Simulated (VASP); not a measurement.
# Na3SBr (Pm-3m) in VASP: further runs

The runs below take Na3SBr through single point, with PBE.

Program: VASP 6.6.1. These are calculated values, not measurements. Logs are shortened: lines on timing, memory, paths and dates and some standing lists are left out, and cuts for length are marked.

## Step 1: The cell of the first run

It takes space group Pm-3m (No. 221, cubic). Conventional cell: a = 5.362 Å, b = 5.362 Å, c = 5.362 Å, α = 90.00°, β = 90.00°, γ = 90.00°. Br (site symmetry m-3m) has 12 Na at 3.79 Å and 8 S at 4.64 Å within 5.0 Å. Within 3.5 Å of S (site symmetry m-3m) lie 6 Na at 2.68 Å. Na (site symmetry 4/mmm) has 2 S at 2.68 Å within 3.5 Å.

## Step 2: Single point, PBE (30.83 Å³/atom)

The input, INCAR:

```
SYSTEM = Na3SBr
ALGO     = Normal         ! electronic algorithm
EDIFF    = 1E-7           ! SCF threshold, eV
ENCUT    = 520            ! plane-wave cutoff, eV
GGA      = PE             ! functional
ISIF     = 2              ! what is computed and relaxed
ISMEAR   = 0              ! smearing method
LASPH    = .True.         ! aspherical terms in the spheres
LCHARG   = .False.        ! write CHGCAR
LREAL    = .False.        ! projectors in reciprocal space
LWAVE    = .False.        ! write WAVECAR
NBANDS   = 25             ! bands
NELM     = 100            ! most SCF steps
PREC     = Accurate       ! precision mode
SIGMA    = 0.01           ! smearing width, eV
```

The input, KPOINTS:

```
k-points
0
Gamma
  4 4 4
  0 0 0
```

The input, POSCAR:

```
Na3SBr
1.0
    5.3618631125      0.0000000000      0.0000000000
    0.0000000000      5.3618631125      0.0000000000
    0.0000000000      0.0000000000      5.3618631125
Br S Na
1 1 3
Direct
    0.0000000000      0.0000000000      0.0000000000
    0.5000000000      0.5000000000      0.5000000000
    0.5000000000      0.5000000000      0.0000000000
    0.5000000000      0.0000000000      0.5000000000
    0.0000000000      0.5000000000      0.5000000000
```

Potentials or basis: VASP PAW PBE potentials, release 64 (Br, S, Na_pv).

The run is started by

```
$ cat potpaw_PBE.64/Br/POTCAR potpaw_PBE.64/S/POTCAR potpaw_PBE.64/Na_pv/POTCAR > POTCAR
$ mpirun -np 1 vasp_std > vasp.out
```

OUTCAR:

```text
SYSTEM = Na3SBr
   EDIFF = 1E-7
   ENCUT = 520
   GGA = PE
   ISIF = 2
   ISMEAR = 0
   LASPH = .True.
   LREAL = .False.
   NELM = 100
   PREC = Accurate

 ion  position               nearest neighbor table
   1  0.000  0.000  0.000-
   2  0.500  0.500  0.500-   3 2.68   4 2.68   5 2.68   3 2.68   4 2.68   5 2.68
   3  0.500  0.500  0.000-   2 2.68   2 2.68
   4  0.500  0.000  0.500-   2 2.68   2 2.68
   5  0.000  0.500  0.500-   2 2.68   2 2.68

  LATTYP: Found a simple cubic cell.
 ALAT       =     5.3618631125

  Lattice vectors:

 A1 = (   5.3618631125,   0.0000000000,   0.0000000000)
 A2 = (   0.0000000000,   5.3618631125,   0.0000000000)
 A3 = (   0.0000000000,   0.0000000000,   5.3618631125)

Analysis of symmetry for initial positions (statically):
=====================================================================
 Subroutine PRICEL returns:
 Original cell was already a primitive cell.

 Routine SETGRP: Setting up the symmetry group for a
 simple cubic supercell.

 Subroutine GETGRP returns: Found 48 space group operations
 (whereof 48 operations were pure point group operations)
 out of a pool of 48 trial point group operations.

The static configuration has the point symmetry O_h .

Analysis of symmetry for dynamics (positions and initial velocities):
=====================================================================
 Subroutine PRICEL returns:
 Original cell was already a primitive cell.

 Routine SETGRP: Setting up the symmetry group for a
 simple cubic supercell.

 Subroutine GETGRP returns: Found 48 space group operations
 (whereof 48 operations were pure point group operations)
 out of a pool of 48 trial point group operations.

The dynamic configuration has the point symmetry O_h .

 Subroutine INISYM returns: Found 48 space group operations
 (whereof 48 operations are pure point group operations),
 and found     1 'primitive' translations

----------------------------------------------------------------------------------------

                                     Primitive cell

  volume of cell :     154.1513

  direct lattice vectors                    reciprocal lattice vectors
     5.361863113  0.000000000  0.000000000     0.186502337  0.000000000  0.000000000
     0.000000000  5.361863113  0.000000000     0.000000000  0.186502337  0.000000000
     0.000000000  0.000000000  5.361863113     0.000000000  0.000000000  0.186502337

  length of vectors
     5.361863113  5.361863113  5.361863113     0.186502337  0.186502337  0.186502337

  position of ions in fractional coordinates (direct lattice)
     0.000000000  0.000000000  0.000000000
     0.500000000  0.500000000  0.500000000
     0.500000000  0.500000000  0.000000000
     0.500000000  0.000000000  0.500000000
     0.000000000  0.500000000  0.500000000

  ion indices of the primitive-cell ions
   primitive index   ion index
                 1           1
                 2           2
                 3           3
                 4           4
                 5           5

----------------------------------------------------------------------------------------

 KPOINTS: k-points

Automatic generation of k-mesh.
 Grid dimensions read from file:
 generate k-points for:    4    4    4

 Generating k-lattice:

  Cartesian coordinates                     Fractional coordinates (reciprocal lattice)
     0.046625584  0.000000000  0.000000000     0.250000000  0.000000000  0.000000000
     0.000000000  0.046625584  0.000000000     0.000000000  0.250000000  0.000000000
     0.000000000  0.000000000  0.046625584     0.000000000  0.000000000  0.250000000

  Length of vectors
     0.046625584  0.046625584  0.046625584

  Shift w.r.t. Gamma in fractional coordinates (k-lattice)
     0.000000000  0.000000000  0.000000000

 Subroutine IBZKPT returns following result:
 ===========================================

 Found     10 irreducible k-points:

 Following reciprocal coordinates:
            Coordinates               Weight
  0.000000  0.000000  0.000000      1.000000
  0.250000  0.000000  0.000000      6.000000
  0.500000  0.000000  0.000000      3.000000
  0.250000  0.250000  0.000000     12.000000
  0.500000  0.250000  0.000000     12.000000
  0.500000  0.500000  0.000000      3.000000
  0.250000  0.250000  0.250000      8.000000
  0.500000  0.250000  0.250000     12.000000
  0.500000  0.500000  0.250000      6.000000
  0.500000  0.500000  0.500000      1.000000
   k-points           NKPTS =     10   k-points in BZ     NKDIM =     10   number of bands    NBANDS=     25
   number of dos      NEDOS =    301   number of ions     NIONS =      5
   total plane-waves  NPLWV =  64000
   dimension x,y,z NGX =    40 NGY =   40 NGZ =   40
   dimension x,y,z NGXF=    80 NGYF=   80 NGZF=   80
   ions per type =               1   1   3
   NGX,Y,Z   is equivalent  to a cutoff of  12.40, 12.40, 12.40 a.u.
   NGXF,Y,Z  is equivalent  to a cutoff of  24.80, 24.80, 24.80 a.u.
 SYSTEM =  Na3SBr
   PREC   = accura    normal or accurate (medium, high low for compatibility)
   ISTART =      0    job   : 0-new  1-cont  2-samecut
   ICHARG =      2    charge: 1-file 2-atom 10-const
   ISPIN  =      1    spin polarized calculation?
   LNONCOLLINEAR =      F non collinear calculations
   LSORBIT =      F    spin-orbit coupling
   LASPH  =      T    aspherical Exc in radial PAW
   ENCUT  =  520.0 eV  38.22 Ry    6.18 a.u.   9.97  9.97  9.97*2*pi/ulx,y,z
   NELM   =    100;   NELMIN=  2; NELMDL= -5     # of ELM steps
   EDIFF  = 0.1E-06   stopping-criterion for ELM
   LREAL  =      F    real-space projection
   EDIFFG = 0.1E-05   stopping-criterion for IOM
   NSW    =      0    number of steps for IOM
   IBRION =     -1    ionic relax: 0-MD 1-quasi-New 2-CG
   NFREE  =      0    steps in history (QN), initial steepest desc. (CG)
   ISIF   =      2    stress and relaxation
   ISYM   =      2    0-nonsym 1-usesym 2-fastsym
   POTIM  = 0.5000    time-step for ionic-motion
   TEBEG  =    0.0;   TEEND  =   0.0 temperature during run
   PSTRESS=    0.0 pullay stress
   NELECT =      34.0000    total number of electrons
   NUPDOWN=      -1.0000    fix difference up-down
   EMIN   =  10.00;   EMAX   =-10.00  energy-range for DOS
   EFERMI =   0.00;   METHOD = LEGACY
   ISMEAR =     0;   SIGMA  =   0.01  broadening in eV -4-tet -1-fermi 0-gaus
   EFERMI_NEDOS =   21; number of points for ismear=-14 and -15
   IALGO  =     38    algorithm
   IMIX   =      4    mixing-type and parameters
     AMIX     =   0.40;   BMIX     =  1.00
     AMIX_MAG =   1.60;   BMIX_MAG =  1.00
  volume/ion in A,a.u.               =      30.83       208.05
  Fermi-wavevector in a.u.,A,eV,Ry     =   0.989127  1.869179 13.311564  0.978372
  Thomas-Fermi vector in A             =   2.120703
   LORBIT       =      0    0 simple, 1 ext, 2 COOP (PROOUT), +10 PAW based schemes
   GGA     = PE    functional components
   LHFCALC =     F    Hartree Fock is set to
   AEXX    =    0.0000 exact exchange contribution
   IVDW    =     0    specifies the selected vdW correction
   LEPSILON=     F    determine dielectric tensor
   LRPA    =     F    only Hartree local field effects (RPA)
 non-spin polarized calculation
 Gauss-broadening in eV      SIGMA  =   0.01
  energy-cutoff  :      520.00
  volume of cell :      154.15
 maximum number of plane-waves:      4224
 NGX is ok and might be reduce to    40

 number of electron      33.9999919 magnetization

 Free energy of the ion-electron system (eV)
  ---------------------------------------------------
  ext. energy  EPLUGINS =         0.00000000
  ---------------------------------------------------
  free energy    TOTEN  =       -15.54611462 eV

  energy without entropy =      -15.54611462  energy(sigma->0) =      -15.54611462

 E-fermi :  -0.8691     XC(G=0):  -6.9798

 val. band max:       -0.9811521511   @ k =   0.0000   0.0000   0.0000
 cond. band min:       1.4489027309   @ k =   0.0000   0.0000   0.0000
 fundamental gap:      2.4300548820
 Fermi energy:        -0.8691399113

 k-point     1 :       0.0000    0.0000    0.0000
  band No.  band energies     occupation
      1     -23.3973      2.00000
      2     -23.3973      2.00000
      3     -23.3973      2.00000
      4     -23.3930      2.00000
      5     -23.3930      2.00000
      6     -23.3930      2.00000
[... 17 lines left out ...]
     24       7.8099      0.00000
     25       7.8099      0.00000

 k-point     2 :       0.2500    0.0000    0.0000
  band No.  band energies     occupation
      1     -23.3969      2.00000
      2     -23.3966      2.00000
      3     -23.3966      2.00000
      4     -23.3935      2.00000
      5     -23.3935      2.00000
      6     -23.3931      2.00000
[... 17 lines left out ...]
     24       7.3039      0.00000
     25       7.3121      0.00000

 k-point     3 :       0.5000    0.0000    0.0000
  band No.  band energies     occupation
      1     -23.3965      2.00000
      2     -23.3952      2.00000
      3     -23.3952      2.00000
      4     -23.3946      2.00000
      5     -23.3946      2.00000
      6     -23.3932      2.00000
[... 17 lines left out ...]
     24       6.8670      0.00000
     25       6.8670      0.00000

 k-point     4 :       0.2500    0.2500    0.0000
  band No.  band energies     occupation
      1     -23.3995      2.00000
      2     -23.3960      2.00000
      3     -23.3954      2.00000
      4     -23.3946      2.00000
      5     -23.3938      2.00000
      6     -23.3903      2.00000
[... 17 lines left out ...]
     24       6.5387      0.00000
     25       8.3201      0.00000
[... 85 lines left out ...]
 k-point     8 :       0.5000    0.2500    0.2500
  band No.  band energies     occupation
      1     -23.4012      2.00000
      2     -23.4003      2.00000
      3     -23.3991      2.00000
      4     -23.3906      2.00000
      5     -23.3892      2.00000
      6     -23.3884      2.00000
[... 17 lines left out ...]
     24       8.0760      0.00000
     25       8.5413      0.00000

 k-point     9 :       0.5000    0.5000    0.2500
  band No.  band energies     occupation
      1     -23.4032      2.00000
      2     -23.4007      2.00000
      3     -23.4007      2.00000
      4     -23.3888      2.00000
      5     -23.3888      2.00000
      6     -23.3863      2.00000
[... 17 lines left out ...]
     24       8.2842      0.00000
     25       8.5216      0.00000

 k-point    10 :       0.5000    0.5000    0.5000
  band No.  band energies     occupation
      1     -23.4032      2.00000
      2     -23.4032      2.00000
      3     -23.4032      2.00000
      4     -23.3863      2.00000
      5     -23.3863      2.00000
      6     -23.3863      2.00000
[... 17 lines left out ...]
     24       7.1615      0.00000
     25       7.4679      0.00000

------------------------ aborting loop because EDIFF is reached ----------------------------------------

  FORCE on cell =-STRESS in cart. coord.  units (eV):
  Direction    XX          YY          ZZ          XY          YZ          ZX
  --------------------------------------------------------------------------------------
  -------------------------------------------------------------------------------------
  Total       -0.9182047     -0.9182047     -0.9182047     -0.0000000      0.0000000     -0.0000000
  in kB       -9.5433958     -9.5433958     -9.5433958     -0.0000000      0.0000000     -0.0000000
  external PRESSURE =      -9.5433958 kB  Pullay stress =       0.0000000 kB

 VOLUME and BASIS-vectors are now :
 -----------------------------------------------------------------------------
  energy-cutoff  :      520.00
  volume of cell :      154.15
      direct lattice vectors                 reciprocal lattice vectors
     5.361863113  0.000000000  0.000000000     0.186502337  0.000000000  0.000000000
     0.000000000  5.361863113  0.000000000     0.000000000  0.186502337  0.000000000
     0.000000000  0.000000000  5.361863113     0.000000000  0.000000000  0.186502337

 POSITION                                       TOTAL-FORCE (eV/Angst)
 -----------------------------------------------------------------------------------
      0.00000      0.00000      0.00000         0.000000      0.000000      0.000000
      2.68093      2.68093      2.68093         0.000000      0.000000      0.000000
      2.68093      2.68093      0.00000         0.000000      0.000000      0.000000
      2.68093      0.00000      2.68093         0.000000      0.000000      0.000000
      0.00000      2.68093      2.68093         0.000000      0.000000      0.000000
 -----------------------------------------------------------------------------------
    total drift:                               -0.000000      0.000000     -0.000000

  FREE ENERGIE OF THE ION-ELECTRON SYSTEM (eV)
  ---------------------------------------------------
  free  energy   TOTEN  =       -15.5461146186 eV

  energy  without entropy=      -15.5461146186  energy(sigma->0) =      -15.54611462
```

Wall time 24 s (1 thread of Intel Xeon 8481C, shared host); peak memory 0.25 GiB.

Results:

```
Free energy            : -15.5461 eV
Pressure               : -1.0 GPa
Band gap on the k mesh : 2.43 eV
```

Levels at points of the mesh, in eV from the valence-band top:
| k point | band 13 | band 14 | band 15 | band 16 | band 17 | band 18 | band 19 | band 20 | band 21 | band 22 |
| --- | --- | --- | --- | --- | --- | --- | --- | --- | --- | --- |
| (0.00, 0.00, 0.00) | -1.12 | -1.12 | 0.00 | 0.00 | 0.00 | 2.43 | 5.14 | 5.14 | 8.04 | 8.04 |
| (0.50, 0.00, 0.00) | -0.97 | -0.97 | -0.74 | -0.16 | -0.16 | 4.59 | 4.74 | 6.17 | 6.80 | 7.39 |
| (0.50, 0.50, 0.00) | -1.59 | -0.94 | -0.19 | -0.19 | -0.12 | 4.32 | 4.76 | 6.54 | 6.54 | 6.59 |
| (0.50, 0.50, 0.50) | -1.25 | -1.25 | -0.61 | -0.61 | -0.61 | 5.98 | 5.98 | 5.98 | 6.47 | 6.47 |

## Step 3: Single point, PBE

This run uses another cell than the first one, of 28.39 Å³/atom.

The input, INCAR:

```
PREC = Accurate ; ENCUT = 520
EDIFF = 1E-6 ; ISMEAR = 0
SIGMA = 0.01 ; LREAL = False
LASPH = True ; NELM = 100
ALGO = Normal ; ISIF = 2
LWAVE = False ; LCHARG = True
GGA = PE ; LELF = True
LVHAR = True ; NBANDS = 25
```

The input, KPOINTS:

```
Automatic mesh
0
Gamma
  6 6 6
```

Changes to POSCAR since step 2:

```diff
@@ -2,5 +2,5 @@
 1.0
-    5.3618631125      0.0000000000      0.0000000000
-    0.0000000000      5.3618631125      0.0000000000
-    0.0000000000      0.0000000000      5.3618631125
+    5.2163600203      0.0000000000      0.0000000000
+    0.0000000000      5.2163600203      0.0000000000
+    0.0000000000      0.0000000000      5.2163600203
 Br S Na
```

Potentials or basis: VASP PAW PBE potentials, release 64 (Br, S, Na_pv).

The run is started by

```
$ cat potpaw_PBE.64/Br/POTCAR potpaw_PBE.64/S/POTCAR potpaw_PBE.64/Na_pv/POTCAR > POTCAR
$ mpirun -np 1 vasp_std > vasp.out
```

Wall time 74 s (1 thread of AMD EPYC (Zen 3), shared host); peak memory 0.23 GiB.

The run converged. Its results:

| Item | Value |
| --- | --- |
| Free energy | -15.5655 eV |
| Pressure | 0.5 GPa |
| Band gap on the k mesh | 2.56 eV |

Levels at points of the mesh, in eV from the valence-band top:
```tsv
k point	band 15	band 16	band 17	band 18	band 19	band 20
(0.00, 0.00, 0.00)	0.00	0.00	0.00	2.56	5.22	5.22
(0.50, 0.00, 0.00)	-0.83	-0.19	-0.19	4.79	5.10	6.21
(0.50, 0.50, 0.00)	-0.21	-0.21	-0.15	4.39	4.97	6.63
(0.50, 0.50, 0.50)	-0.70	-0.70	-0.70	6.22	6.22	6.22
```

## Step 4: Single point, PBE

This run uses another cell than the first one, of 29.09 Å³/atom.

The input, INCAR:

```
PREC = Accurate
ENCUT = 520
EDIFF = 1E-7
ISMEAR = 0
SIGMA = 0.01
LREAL = F
LASPH = T
NELM = 80
ALGO = Normal
ISIF = 2
LWAVE = F
LCHARG = T
GGA = PE
LELF = T
LVHAR = T
NBANDS = 25
```

The input, KPOINTS:

```
regular mesh
0
Gamma
  4 4 4
```

Changes to POSCAR since step 3:

```diff
@@ -2,5 +2,5 @@
 1.0
-    5.2163600203      0.0000000000      0.0000000000
-    0.0000000000      5.2163600203      0.0000000000
-    0.0000000000      0.0000000000      5.2163600203
+    5.2587246792      0.0000000000      0.0000000000
+    0.0000000000      5.2587246792      0.0000000000
+    0.0000000000      0.0000000000      5.2587246792
 Br S Na
```

The run is started by

```
$ cat potpaw_PBE.64/Br/POTCAR potpaw_PBE.64/S/POTCAR potpaw_PBE.64/Na_pv/POTCAR > POTCAR
$ mpirun -np 1 vasp_std > vasp.out
```

It took 22 s on 1 thread of Intel Xeon 8481C, shared host; peak memory 0.25 GiB.

Results (log left out):

```
Free energy            : -15.5718 eV
Pressure               : 0.0 GPa
Band gap on the k mesh : 2.52 eV
```

Levels at points of the mesh, in eV from the valence-band top:
| k point | band 13 | band 14 | band 15 | band 16 | band 17 | band 18 | band 19 | band 20 | band 21 | band 22 |
| --- | --- | --- | --- | --- | --- | --- | --- | --- | --- | --- |
| (0.00, 0.00, 0.00) | -1.21 | -1.21 | 0.00 | 0.00 | 0.00 | 2.52 | 5.20 | 5.20 | 8.10 | 8.10 |
| (0.50, 0.00, 0.00) | -1.05 | -1.05 | -0.80 | -0.18 | -0.18 | 4.73 | 4.99 | 6.20 | 7.04 | 7.54 |
| (0.50, 0.50, 0.00) | -1.73 | -1.01 | -0.21 | -0.21 | -0.14 | 4.37 | 4.90 | 6.61 | 6.61 | 6.85 |
| (0.50, 0.50, 0.50) | -1.36 | -1.36 | -0.67 | -0.67 | -0.67 | 6.15 | 6.15 | 6.15 | 6.65 | 6.65 |

## Step 5: Summary

| cell | k mesh | gap on the mesh (eV) | pressure (GPa) |
| --- | --- | --- | --- |
| a = 5.362 Å, 5 atoms | 4 × 4 × 4 | 2.43 | -1.0 |
| a = 5.216 Å, 5 atoms | 6 × 6 × 6 | 2.56 | 0.5 |
| a = 5.259 Å, 5 atoms | 4 × 4 × 4 | 2.52 | 0.0 |

Alike in all rows: task single point; level PBE; potentials or basis VASP PAW PBE potentials, release 64 (Br, S, Na_pv); no spin polarisation; cutoff (eV) 520; smearing gaussian 0.01 eV.

Total energies depend on the potentials used, so only differences within one code and one set of settings carry meaning.
